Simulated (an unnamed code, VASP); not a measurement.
PtS2 in VASP and in the unnamed code

The input INCAR:

```
PREC = Accurate
ENCUT = 400
EDIFF = 1E-6
ISMEAR = 0
SIGMA = 0.04
LREAL = F
LASPH = T
NELM = 120
ALGO = Normal
ISIF = 2
LWAVE = F
LCHARG = F
LDIPOL = T
IDIPOL = 3
DIPOL = 0.5 0.5 0.642
GGA = PS
NBANDS = 18
GGA_COMPAT = F
NELMDL = -8
```

File KPOINTS:

```
regular mesh
0
Gamma
  12 12 1
```

File POSCAR:

```
PtS2
1.0
    3.5313596286      0.0000000000      0.0000000000
   -1.7656798143      3.0582471482      0.0000000000
    0.0000000000      0.0000000000     24.2800000000
S Pt
2 1
Direct
    0.3333333333      0.6666666667      0.5903402008
    0.0000000000      0.0000000000      0.6927337488
    0.6666666667      0.3333333333      0.6414906015
```

Input for the unnamed code:

```yaml
crystal:
  lattice:
    - [3.5313596286, 0.0, 0.0]
    - [-1.7656798143, 3.0582471482, 0.0]
    - [0.0, 0.0, 24.28]
  atoms:
    - { symbol: S, position: [0.3333333333, 0.6666666667, 0.5903402008] }
    - { symbol: Pt, position: [0.6666666667, 0.3333333333, 0.6414906015] }
    - { symbol: S, position: [0.0, 0.0, 0.6927337488] }
basis:
  ecutwfc: 420
kpoints:
  mp_grid: { grid: [12, 12, 1] }
hamiltonian:
  xc: pbesol
  pseudopotentials: { kind: paw, paw: { folder: soft_1 } }
scf:
  occupations: { method: gaussian, width: 0.04 }
  n_extra_bands: 7
  max_iter: 160
output:
  forces: true
  eigenvalues: true
  write_density: true
  write_potential: true
  elf: true
  volumetric_format: npy
efield:
  axis: 3
  dipole_correction: true
```

Alike in both runs: task single point; functional PBEsol; k mesh 12 × 12 × 1; occupations gaussian, width 0.04 eV; no spin polarisation.

```csv
,VASP,unnamed code
version,VASP 6.6.1,unnamed code
potentials or method,"VASP PAW PBE potentials, release 64 (S, Pt), cutoff 400 eV","scalar-relativistic, plane waves, PAW"
valence electrons in the cell,22,30
```

The unnamed code gave:

| Quantity | Value |
| --- | --- |
| gap on the k mesh at the Fermi level (eV) | 1.79 |
| least direct gap on the mesh (eV) | 1.94 |
| rms of the force components (eV/Å) | 0.146 |

Q: Estimate VASP's values.

A: gap on the k mesh at the Fermi level (eV): 1.80; least direct gap on the mesh (eV): 1.95; rms of the force components (eV/Å): 0.156.

VASP's potentials were made for PBE, not for PBEsol, and the unnamed code warns of the same on its side. VASP's potentials hold 22 valence electrons a cell and the unnamed code's 30, so a difference there can come from the potentials and not from the codes.

Spin-orbit coupling is off throughout.

Time and hardware:

|  | VASP | unnamed code |
| --- | --- | --- |
| wall time | not given | 9 s |
| run on | 1 core | 2 threads |
| processor | Intel Xeon Platinum 8375C (Ice Lake) | Arm Neoverse V1 |
| launch command | `mpirun -np 1 vasp_std > vasp.out` | `dft run input.yaml --threads 2 --pin off --max-ram 5120MiB --backend cpu --events-out ev --progress --plain --runs-dir out` |

Each time is that of a single run on a shared host, so it is rough. A time includes anything else that the run computed. The unnamed code was a development build. These times show the scale of the cost.
